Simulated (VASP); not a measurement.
BeS, 2 atoms in the cell. It takes space group Imm2 (No. 44, orthorhombic). Conventional cell: a = 3.429 Å, b = 3.429 Å, c = 4.850 Å, α = 90.00°, β = 90.00°, γ = 90.00°. Be (site symmetry mm2) has 4 S at 2.09 to 2.11 Å within 2.8 Å. Within 2.8 Å of S (site symmetry mm2) lie 4 Be at 2.09 to 2.11 Å. 

- Program: VASP 6.6.1
- Task: single point
- Functional: PBE
- Potentials or basis: VASP PAW PBE potentials, release 64 (Be, S)
- Cutoff: 520 eV
- k mesh: 8 × 8 × 8
- Occupations: gaussian, width 0.01 eV
- Spin: no spin polarisation
- Dipole correction: no
- Further INCAR settings: ALGO = Normal; EDIFF = 1e-07; NBANDS = 11

Potentials or basis: VASP PAW PBE potentials, release 64 (Be, S).

The run is started by

```sh
$ cat potpaw_PBE.64/Be/POTCAR potpaw_PBE.64/S/POTCAR > POTCAR
$ mpirun -np 1 vasp_std > vasp.out
```

Hardware: 1 thread of Intel Xeon 6975P-C, with other jobs on the host.

Q: Estimate the wall time of this run.

A: Wall time 64 s on 1 thread of Intel Xeon 6975P-C (shared host), peak memory 0.16 GiB. Counts: scf iterations 14, k points 95.
